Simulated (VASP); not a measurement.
Set up this calculation in VASP 6.6.1, as the native input.

```
Task                                : relaxation of the atoms
Functional                          : PBE
Potentials or basis                 : VASP PAW PBE potentials, release 64 (Al, C)
Cutoff                              : 520 eV
k mesh                              : 6 × 6 × 1
Occupations                         : gaussian, width 0.1 eV
Spin                                : no spin polarisation
Dipole correction                   : yes
Atoms held fixed (from 0)           : [0, 1, 2, 3, 4, 5, 6, 7, 8, 9, 10, 11]
Further INCAR settings              : ALGO = Fast; EDIFF = 1e-07; IBRION = 2; EDIFFG = -0.025; NSW = 36
Atoms held along some axes (from 0) : atom 12 along a and b
```

The structure of Al12C lies in POSCAR:

```
Al12C
1.0
    5.7135165837      0.0000000000      0.0000000000
   -2.8567582918      4.9480505064      0.0000000000
    0.0000000000      0.0000000000     20.1013782189
Al C
12 1
Selective dynamics
Direct
    0.3333333333      0.1666666667      0.1989913307  F F F
    0.3333333333      0.6666666667      0.1989913307  F F F
    0.8333333333      0.1666666667      0.1989913307  F F F
    0.8333333333      0.6666666667      0.1989913307  F F F
    0.1666666667      0.3333333333      0.3134471524  F F F
    0.1666666667      0.8333333333      0.3134471524  F F F
    0.6666666667      0.3333333333      0.3134471524  F F F
    0.6666666667      0.8333333333      0.3134471524  F F F
    0.0000000000      0.0000000000      0.4278999243  F F F
    0.0000000000      0.5000000000      0.4278999243  F F F
    0.5000000000      0.0000000000      0.4278999243  F F F
    0.5000000000      0.5000000000      0.4278999243  F F F
    0.1666666667      0.0833333333      0.5084551793  F F T
```

These files were run (other wordings do the same):

INCAR

```
SYSTEM = Al12C
ALGO = Fast
DIPOL = 0.5 0.5 0.328
EDIFF = 1E-7
EDIFFG = -0.025
ENCUT = 520
GGA = PE
IBRION = 2
IDIPOL = 3
ISIF = 2
ISMEAR = 0
KPAR = 4
LASPH = .True.
LCHARG = .False.
LDIPOL = .True.
LREAL = .False.
LWAVE = .False.
NELM = 100
NSW = 36
PREC = Accurate
SIGMA = 0.1
```

KPOINTS

```
k-points
0
Gamma
  6 6 1
  0 0 0
```

Potentials or basis: VASP PAW PBE potentials, release 64 (Al, C).

The run is started by

```bash
$ cat potpaw_PBE.64/Al/POTCAR potpaw_PBE.64/C/POTCAR > POTCAR
$ mpirun -np 4 vasp_std > vasp.out
```

Results of the run:

The energy gained by relaxing is 0.6 meV/atom and the ionic steps are 3. The band gap on the k mesh is zero (bands 20 and 21 overlap by 0.49 eV).

Run time: 7 min on 4 MPI ranks on Oxide Virtual Turin-like Processor, with other jobs on the host, peak memory 0.7 GiB a rank.
